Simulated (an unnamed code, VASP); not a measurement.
# Two plane-wave programs on Zr2N

Contents of INCAR:

```
SYSTEM = Zr2N
  PREC = Accurate
  ENCUT = 520
  EDIFF = 1E-6
  ISMEAR = 0
  SIGMA = 0.1
  LREAL = .FALSE.
  LASPH = .TRUE.
  NELM = 60
  ALGO = Normal
  ISIF = 2
  LWAVE = .FALSE.
  LCHARG = .FALSE.
  NBANDS = 38
```

Contents of KPOINTS:

```
Automatic mesh
0
G
  8 8 10
  0 0 0
```

POSCAR

```
Zr2N
1.0
    5.4231267041      0.0000000000      0.0000000000
    0.0000000000      5.4231267041      0.0000000000
    0.0000000000      0.0000000000      3.3038849730
Zr N
4 2
Direct
    0.2962945863      0.2962945863      0.0000000000
    0.7037054137      0.7037054137      0.0000000000
    0.7962945863      0.2037054137      0.5000000000
    0.2037054137      0.7962945863      0.5000000000
    0.0000000000      0.0000000000      0.0000000000
    0.5000000000      0.5000000000      0.5000000000
```

Input for the unnamed code:

```yaml
crystal:
  lattice:
    - [5.4231267041, 0.0, 0.0]
    - [0.0, 5.4231267041, 0.0]
    - [0.0, 0.0, 3.303884973]
  atoms:
    - { symbol: Zr, position: [0.2962945863, 0.2962945863, 0.0] }
    - { symbol: Zr, position: [0.7037054137, 0.7037054137, 0.0] }
    - { symbol: Zr, position: [0.7962945863, 0.2037054137, 0.5] }
    - { symbol: Zr, position: [0.2037054137, 0.7962945863, 0.5] }
    - { symbol: "N", position: [0.0, 0.0, 0.0] }
    - { symbol: "N", position: [0.5, 0.5, 0.5] }
basis:
  ecutwfc: 420
kpoints:
  mp_grid: { grid: [8, 8, 10] }
  band_path:
    path:
      - [[0.0, 0.0, 0.0], [0.0, 0.5, 0.0], [0.5, 0.5, 0.0], [0.0, 0.0, 0.0], [0.0, 0.0, 0.5], [0.0, 0.5, 0.5], [0.5, 0.5, 0.5], [0.0, 0.0, 0.5]]
      - [[0.0, 0.5, 0.0], [0.0, 0.5, 0.5]]
      - [[0.5, 0.5, 0.0], [0.5, 0.5, 0.5]]
    npoints: 14
hamiltonian:
  xc: lda
scf:
  occupations: { method: gaussian, width: 0.1 }
  n_extra_bands: 15
output:
  forces: true
  stress: true
  eigenvalues: true
  populations: true
  dos: { projected: true, de: 0.02, nscf_kmesh: { grid: [12, 12, 15] } }
  bader: true
  write_density: true
  write_potential: true
  elf: true
  volumetric_format: npy
```

Alike in both runs: task single point; functional LDA; k mesh 8 × 8 × 10; occupations gaussian, width 0.1 eV; no spin polarisation.

```csv
,VASP,unnamed code
version,VASP 6.6.1,unnamed code
potentials or method,"VASP PAW LDA potentials, release 64 (Zr_sv, N), cutoff 520 eV","scalar-relativistic, plane waves, PAW"
valence electrons in the cell,58,58
```

VASP gave:

- gap on the k mesh at the Fermi level (eV): none
- pressure (GPa): -8.5
- traceless stress, the component that is largest in VASP (GPa): -0.26
- rms of the force components (eV/Å): 0.040

Problem. Estimate the unnamed code's values.

Solution. gap on the k mesh at the Fermi level (eV): none; pressure (GPa): -9.0; traceless stress, the component that is largest in VASP (GPa): -0.29; rms of the force components (eV/Å): 0.044.

LDA's correlation is that of Perdew and Zunger in VASP and of Perdew and Wang (1992) in the unnamed code. Atom by atom the forces differ by 0.004 eV/Å (rms over components). A gap of «none» marks a metal or a gap that the smearing closes.

How long it took:

- unnamed code: 128 s of wall time on 1 thread of an Intel Xeon at 2.7 GHz, started by `dft run input.yaml --threads 1 --pin off --max-ram 2560MiB --backend cpu --events-out ev --progress --plain --runs-dir out`.

Each time is that of a single run on a host shared with other jobs, which can slow it. A time includes anything else that the run computed. The unnamed code was a development build.
